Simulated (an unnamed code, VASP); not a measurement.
ZnO: VASP beside the unnamed code

```xyz
2
Lattice="0.0000 2.1338 2.1338 2.1338 0.0000 2.1338 2.1338 2.1338 0.0000" Properties=species:S:1:pos:R:3 pbc="T T T"
Zn    0.0000    0.0000    0.0000
O     2.1338    2.1338    2.1338
```

Alike in both runs: task single point; functional r2SCAN; k mesh 10 × 10 × 10; no spin polarisation.

|  | VASP | unnamed code |
| --- | --- | --- |
| version | VASP 6.6.1 | unnamed code |
| potentials or method | VASP PAW PBE potentials, release 64 (Zn, O_h) | plane waves, PAW |
| plane-wave cutoff (eV) | 1480 | 500 |
| occupations | gaussian, width 0.01 eV | fixed |
| valence electrons in the cell | 18 | 18 |

The unnamed code gave:

* gap on the k mesh at the Fermi level (eV): 1.57
* pressure (GPa): 0.0

**Question.** What did VASP give for the same quantities?

**Answer.** gap on the k mesh at the Fermi level (eV): 1.55; pressure (GPa): 1.2.

VASP's potentials were made for PBE, not for r2SCAN.
